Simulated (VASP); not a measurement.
# Al16SiN15 (a cell with a defect) in VASP: a series of runs, part 2 of 2

VASP 6.6.1. The steps go on from the part before.

### 3 Single point, PBE

The input, INCAR:

```
  ALGO = Normal
  EDIFF = 1E-6
  ENCUT = 520
  GGA = PE
  GGA_COMPAT = False
  ISIF = 2
  ISMEAR = -1
  LASPH = True
  LCHARG = False
  LREAL = Auto
  LWAVE = False
  NBANDS = 86
  NELECT = 128.0
  NELM = 120
  PREC = Accurate
  SIGMA = 0.01
```

The input, KPOINTS:

```
k-points
0
Gamma
  1 1 1
```

The input, POSCAR:

```
Al16SiN15
1.0
    6.2595139128      0.0000000578      0.0000000000
   -3.1297570064      5.4208980350      0.0000000000
    0.0000000000      0.0000000000     10.0348065929
Al N Si
16 15 1
Direct
    0.3336931382      0.1631284672      0.2525980212
    0.1651006972      0.3319998308      0.4982025407
    0.3284038471      0.1683836820      0.7557312248
    0.1645140884      0.3324748301      1.0074408999
    0.3339261161      0.6704996747      0.2522888333
    0.1939724759      0.8479563895      0.5142930622
    0.3283888205      0.6599763794      0.7556108924
    0.1682618360      0.8342603272      0.9922254120
    0.8263765473      0.1630446382      0.2522168711
    0.6496001441      0.3036584044      0.5142195010
    0.8369389608      0.1686074822      0.7556908974
    0.6623814956      0.3285211051      0.9922302849
    0.8313117870      0.6654504140      0.2122141674
    0.6484290050      0.8487698728      0.5142954523
    0.8308326398      0.6661049401      0.7384534612
    0.6618449396      0.8350956572      0.9926648886
    0.3315535961      0.1661444941      0.4424612620
    0.1657734189      0.3312175704      0.1956334274
    0.3263500089      0.1701932161      0.9407678673
    0.1655473055      0.3311054271      0.6898918684
    0.3304658627      0.6700748103      0.4424969279
    0.1779982747      0.8369169099      0.1770016860
    0.3257657365      0.6590872543      0.9406023297
    0.1771046068      0.8371993908      0.7032923025
    0.8269923819      0.1666233389      0.4423782206
    0.6598576665      0.3189878890      0.1769949819
    0.8377338496      0.1711726281      0.9407123774
    0.6596400543      0.3197008120      0.7032984176
    0.6598069809      0.8368967604      0.1778082765
    0.8292248366      0.6674504720      0.9367165160
    0.6598068632      0.8372385982      0.7028091963
    0.8299398633      0.6679304632      0.4309145299
```

Potentials or basis: VASP PAW PBE potentials, release 64 (Al, N, Si).

Started as:

```bash
$ cat potpaw_PBE.64/Al/POTCAR potpaw_PBE.64/N/POTCAR potpaw_PBE.64/Si/POTCAR > POTCAR
$ mpirun -np 1 vasp_gam > vasp.out
```

OUTCAR:

```text
EDIFF = 1E-6
   ENCUT = 520
   GGA = PE
   ISIF = 2
   ISMEAR = -1
   LASPH = True
   LREAL = Auto
   NELECT = 128.0
   NELM = 120
   PREC = Accurate

 ion  position               nearest neighbor table
   1  0.334  0.163  0.253-  17 1.91  18 1.91  26 1.92  22 1.92   4 3.07   2 3.07   9 3.08   5 3.08
                             6 3.13  10 3.14  13 3.16  13 3.16  12 3.16   8 3.16   5 3.18   9 3.18
   2  0.165  0.332  0.498-  17 1.89  21 1.92  25 1.92  20 1.92   1 3.07   5 3.08   9 3.08   6 3.13
                            10 3.13   3 3.13   7 3.14  11 3.14  14 3.14  14 3.14  10 3.15   6 3.15
   3  0.328  0.168  0.756-  19 1.86  24 1.87  28 1.87  20 1.88  12 2.99   6 2.99   8 2.99  10 2.99
                            11 3.08   7 3.08   4 3.09   2 3.13  15 3.13  15 3.14   7 3.18  11 3.18
[... 358 lines left out ...]
  external PRESSURE =     178.5114628 kB  Pullay stress =       0.0000000 kB

 VOLUME and BASIS-vectors are now :
 -----------------------------------------------------------------------------
  energy-cutoff  :      520.00
  volume of cell :      340.50
      direct lattice vectors                 reciprocal lattice vectors
     6.259513913  0.000000058  0.000000000     0.159756813  0.092235641  0.000000000
    -3.129757006  5.420898035  0.000000000    -0.000000002  0.184471279  0.000000000
     0.000000000  0.000000000 10.034806593     0.000000000  0.000000000  0.099653141

 POSITION                                       TOTAL-FORCE (eV/Angst)
 -----------------------------------------------------------------------------------
      1.57820      0.88430      2.53477         0.165740     -0.092846     -0.649110
     -0.00563      1.79974      4.99937        -0.259613      0.144891     -0.389633
      1.52865      0.91279      7.58362         0.271771     -0.157859     -0.365764
     -0.01079      1.80231      0.07467        -0.105984      0.055009     -0.655224
     -0.00829      3.63471      2.53167         0.071892     -0.007976     -0.545565
     -1.43972      4.59669      5.16083         0.049442      0.137507     -0.531698
[... 24 lines left out ...]
      1.50972      4.53859      7.05255        -0.129590      0.070145      0.567319
      3.10456      3.62078      4.32414         0.061597     -0.038666      0.401118
 -----------------------------------------------------------------------------------
    total drift:                               -0.004541     -0.004763      0.017720

  FREE ENERGIE OF THE ION-ELECTRON SYSTEM (eV)
  ---------------------------------------------------
  free  energy   TOTEN  =      -206.8427273895 eV

  energy  without entropy=     -206.8427273895  energy(sigma->0) =     -206.84272739
```

Run time: 2 min. Hardware: 1 thread of Intel Xeon 8481C, shared host; peak memory 0.41 GiB.

Results:

```yaml
Free_energy: -206.8427 eV
Largest_force: 1.035 eV/Å
```

Forces in eV/Å, atoms in the order of the input:
```
Al   0.166 -0.093 -0.649
Al  -0.260  0.145 -0.390
Al   0.272 -0.158 -0.366
Al  -0.106  0.055 -0.655
Al   0.072 -0.008 -0.546
Al   0.049  0.138 -0.532
Al   0.116  0.107 -0.389
Al  -0.006  0.160 -0.396
Al   0.045 -0.064 -0.543
Al  -0.091 -0.112 -0.529
Al  -0.035 -0.165 -0.388
Al  -0.142 -0.081 -0.398
Al   0.190 -0.103 -0.498
Al  -0.244  0.139 -0.579
Al   0.169 -0.103 -0.327
Al  -0.222  0.121 -0.399
N    0.710 -0.414  0.629
N   -0.147  0.078  0.978
N    0.084 -0.038  0.392
N   -0.149  0.102  0.079
N    0.191  0.389  0.601
N   -0.290  0.050  0.394
N    0.205 -0.165  0.408
N   -0.248  0.077  0.488
N   -0.256 -0.351  0.602
N   -0.182  0.217  0.398
N    0.249 -0.093  0.404
N   -0.197  0.190  0.482
N   -0.085  0.062  0.290
N    0.209 -0.113  0.469
N   -0.130  0.070  0.567
Si   0.062 -0.039  0.401
```

Levels at points of the mesh, in eV from the Fermi level:
| k point | band 61 | band 62 | band 63 | band 64 | band 65 | band 66 | band 67 | band 68 |
| --- | --- | --- | --- | --- | --- | --- | --- | --- |
| (0.00, 0.00, 0.00) | -3.50 | -1.98 | -0.33 | -0.33 | 0.45 | 1.39 | 1.60 | 1.63 |

Caveat: the k points lie up to 1.16 Å⁻¹ apart, too coarse for converged energies, forces and pressures; the cell carries a net charge on a neutralising background, which shifts energy and pressure; the cell is charged against a uniform background, so pressure and absolute levels hang on convention.
